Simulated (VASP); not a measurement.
Here is a VASP 6.6.1 calculation.

Contents of INCAR:

```
SYSTEM = C
  PREC = Accurate
  ENCUT = 520
  EDIFF = 1E-6
  ISMEAR = 0
  SIGMA = 0.05
  LREAL = .False.
  LASPH = .True.
  NELM = 60
  ALGO = Normal
  ISIF = 2
  LWAVE = .False.
  LCHARG = .True.
  GGA = PS
  IVDW = 12
  LELF = .True.
  LVHAR = .True.
  NBANDS = 11
```

File KPOINTS:

```
regular mesh
0
Gamma
  15 15 15
  0 0 0
```

The input POSCAR:

```
C
1.0
    1.2290461105      0.7095901028      3.2829684898
   -1.2290461105      0.7095901028      3.2829684898
    0.0000000000     -1.4191802055      3.2829684898
C
2
Direct
    0.1683131786      0.1683131786      0.1824058217
    0.8316868214      0.8316868214      0.8175941783
```

Potentials or basis: VASP PAW PBE potentials, release 64 (C).

Launch:

```sh
$ cat potpaw_PBE.64/C/POTCAR > POTCAR
$ mpirun -np 1 vasp_std > vasp.out
```

Predict the largest force.

3.045 eV/Å.

Estimate the dispersion energy per atom.

-0.113 eV.

Forces on the atoms (eV/Å):
```
C    0.000  2.232 -2.072
C    0.000 -2.232  2.072
```

Caveat: the cell differs from its parent crystal (atoms displaced along several vibrational modes); the PAW data sets were made with another functional, which shifts forces and pressure a little.

The PBEsol+D3(BJ) single point behind this (2 atoms in its input) took 87 s (wall time) on one MPI rank of Intel Xeon 6975P-C (Granite Rapids). The host was shared with other jobs, which can slow a run.
